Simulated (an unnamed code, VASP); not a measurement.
**One calculation of SrAuN2, two programs**

```xyz
4
Lattice="4.4755 0.0000 0.0000 0.0000 4.4755 0.0000 0.0000 0.0000 6.0526" Properties=species:S:1:pos:R:3 pbc="T T T"
Sr    0.0000    0.0000    0.0000
Au    2.2377    2.2377    3.0263
N     0.0000    0.0000    3.5833
N     0.0000    0.0000    2.4693
```

Alike in both runs: functional PBE; k mesh 6 × 6 × 4; occupations gaussian, width 0.1 eV; collinear spin.

The unnamed code relaxed the structure, and its values are those at the end. VASP's run is a single point on that final structure, the one shown.

|  | VASP | unnamed code |
| --- | --- | --- |
| version | VASP 6.6.1 | unnamed code |
| potentials or method | VASP PAW PBE potentials, release 64 (Sr_sv, Au, N) | scalar-relativistic, plane waves, PAW |
| plane-wave cutoff (eV) | 520 | 420 |
| valence electrons in the cell | 31 | 39 |

VASP gave:

```
gap on the k mesh at the Fermi level (eV) : none
pressure (GPa)                            : 0.8
rms of the force components (eV/Å)        : 0.577
net moment per atom (μB)                  : 0.00
```

**Question.** What did the unnamed code give for the same quantities?

**Answer.** gap on the k mesh at the Fermi level (eV): none; pressure (GPa): 0.1; rms of the force components (eV/Å): 0.005; net moment per atom (μB): 0.00.

A gap of «none» marks a metal or a gap that the smearing closes. VASP's potentials hold 31 valence electrons a cell and the unnamed code's 39, so a difference there can come from the potentials and not from the codes. The unnamed code's warnings: seeded moment not kept.

Spin-orbit coupling is off throughout. Noted on VASP's run: the standard files for N, O and F lose accuracy on very short bonds.

Run times:

- unnamed code: 181 s of wall time on 1 thread of an Arm Neoverse V1, started by `dft run input.yaml --threads 1 --pin off --max-ram 2560MiB --backend cpu --events-out ev --progress --plain --runs-dir out`.

Each time is that of a single run on a shared host, so it is rough. The unnamed code's time covers its whole relaxation, of 18 steps. The unnamed code was a development build. These times show the scale of the cost.
